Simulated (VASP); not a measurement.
A run of VASP 6.6.1 is set up as follows.

INCAR

```
PREC = Accurate
ENCUT = 520
EDIFF = 1E-6
ISMEAR = -1
SIGMA = 0.01
LREAL = Auto
LASPH = T
NELM = 120
ALGO = Normal
ISIF = 2
LWAVE = F
LCHARG = T
GGA = PE
LELF = T
LVHAR = T
NELECT = 128.0
NBANDS = 86
GGA_COMPAT = F
```

Contents of KPOINTS:

```
regular mesh
0
Gamma
  1 1 1
```

File POSCAR:

```
Mg16HO16
1.0
   -4.2543812300      4.2543812300      4.2543812300
    4.2543812300     -4.2543812300      4.2543812300
    4.2543812300      4.2543812300     -4.2543812300
Mg O H
16 16 1
Direct
    0.0049866241      0.0049275086      0.0063371143
    0.0050365726      0.2565556402      0.7544251036
    0.0017861587      0.5033321849      0.5047399102
    0.0017546617      0.7549048443      0.2527791803
    0.2566107598      0.0049727560      0.7544194623
    0.2469724604      0.2469114645      0.5028128380
    0.2259071174      0.5033311272      0.2401694735
    0.2518131174      0.7501096699      0.0012028776
    0.5033909479      0.0017329195      0.5047407329
    0.5033803705      0.2258021668      0.2401410322
    0.5033927108      0.5033354757      0.0063742525
    0.5033922407      0.7597539631      0.7592355563
    0.7549693660      0.0016933132      0.2527788277
    0.7501806555      0.2517582328      0.0012069910
    0.7598126085      0.5033315973      0.7592368491
    0.7809180279      0.7808691371      0.5176792772
    0.0080831966      0.0080233759      0.5052428035
    0.0026017885      0.2544909451      0.2539369280
   -0.0012853808      0.5033327726      0.0005667099
    0.0041787510      0.7552776365      0.7547238544
    0.2545475926      0.0025386771      0.2539325795
    0.2579574892      0.2578909695      0.0138492525
    0.2548960569      0.5033340653      0.7531565289
    0.2514429108      0.7521751876      0.5027791080
    0.5033929458     -0.0013548386      0.0005546047
    0.5033951788      0.2548396444      0.7531595846
    0.5033914180      0.5033366509      0.5050793250
    0.5034001149      0.7487748107      0.2592961092
    0.7553372221      0.0041252768      0.7547245596
    0.7522317176      0.2513837952      0.5027769926
    0.7488126540      0.5033345354      0.2593005752
    0.7518853688      0.7518250780      0.0016501812
    0.5034762717      0.5033452303      0.3717862633
```

Potentials or basis: VASP PAW PBE potentials, release 64 (Mg, O, H).

Command:

```bash
$ cat potpaw_PBE.64/Mg/POTCAR potpaw_PBE.64/O/POTCAR potpaw_PBE.64/H/POTCAR > POTCAR
$ mpirun -np 1 vasp_gam > vasp.out
```

Q: What does it give for the largest force?

A: 0.132 eV/Å.

Forces on the atoms (eV/Å):
```
Mg  -0.001 -0.001 -0.005
Mg  -0.001 -0.004 -0.001
Mg  -0.001  0.004  0.001
Mg  -0.001  0.001  0.003
Mg  -0.005 -0.001 -0.001
Mg   0.002  0.002 -0.001
Mg   0.004 -0.016 -0.005
Mg   0.001 -0.004  0.000
Mg   0.004 -0.001  0.001
Mg  -0.015  0.004 -0.005
Mg  -0.006 -0.006  0.005
Mg   0.004  0.002 -0.004
Mg   0.001  0.000  0.003
Mg  -0.004  0.001 -0.001
Mg   0.002  0.004 -0.004
Mg   0.003  0.004  0.016
O   -0.001 -0.001  0.000
O    0.001  0.003  0.005
O    0.002 -0.002 -0.001
O    0.002 -0.004 -0.002
O    0.002  0.002  0.005
O    0.008  0.007  0.002
O   -0.002  0.004  0.004
O   -0.005  0.001  0.000
O   -0.002  0.003 -0.001
O    0.004 -0.001  0.003
O    0.077  0.077 -0.075
O   -0.002  0.005 -0.004
O   -0.003  0.002 -0.002
O    0.002 -0.004  0.001
O    0.005 -0.002 -0.004
O   -0.003 -0.003 -0.004
H   -0.072 -0.072  0.072
```

Caveat: the k points lie up to 1.04 Å⁻¹ apart, too coarse for converged energies, forces and pressures; the cell carries a net charge on a neutralising background, which shifts energy and pressure.

The PBE single point behind this (33 atoms in its input) took 65 s (wall time) on one MPI rank of Intel Xeon 8481C. The host was shared with other jobs.
